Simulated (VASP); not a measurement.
Input of a VASP 6.6.1 run:

File INCAR:

```
SYSTEM = CsCl
PREC = Accurate ; ENCUT = 400
EDIFF = 1E-8 ; ISMEAR = -1
SIGMA = 0.02 ; LREAL = .False.
LASPH = .True. ; NELM = 120
ALGO = Normal ; ISIF = 2
LWAVE = .False. ; LCHARG = .False.
GGA = CA ; LEFG = .True.
NBANDS = 15 ; GGA_COMPAT = .False.
```

File KPOINTS:

```
Automatic mesh
0
Gamma
  6 6 6
  0 0 0
```

POSCAR

```
CsCl
1.0
    0.0000000000      3.5802000000      3.5100000000
    3.5802000000      0.0000000000      3.5100000000
    3.5802000000      3.5802000000      0.0000000000
Cs Cl
1 1
Direct
    0.0000000000      0.0000000000      0.0000000000
    0.5000000000      0.5000000000      0.5000000000
```

Potentials or basis: VASP PAW LDA potentials, release 64 (Cs_sv, Cl).

Run with:

```bash
$ cat potpaw_LDA.64/Cs_sv/POTCAR potpaw_LDA.64/Cl/POTCAR > POTCAR
$ mpirun -np 1 vasp_std > vasp.out
```

Question: Estimate the band gap on the k mesh.

Answer: 4.35 eV (least direct gap 4.36 eV).

Question: Predict the pressure.

Answer: -2.0 GPa.

Electric field gradients, principal values (V/Å²):
```
atom  least  middle  greatest (by size)
1 Cs  6.265   6.265             -12.530
2 Cl  1.145   1.148              -2.293
```

Caveat: the cell differs from its parent crystal (equal xx and yy strain of +2 %); without QUAD_EFG the Cq values of the log hold for a quadrupole moment of 1 mb, not for the nuclei; spin-orbit coupling is left out, which moves the levels of the heavy elements.

Time and hardware: the VASP run behind this (2 atoms in its input) took 47 s (wall time) on one MPI rank of Intel Xeon 8259CL. The host was shared, so the time is rough.
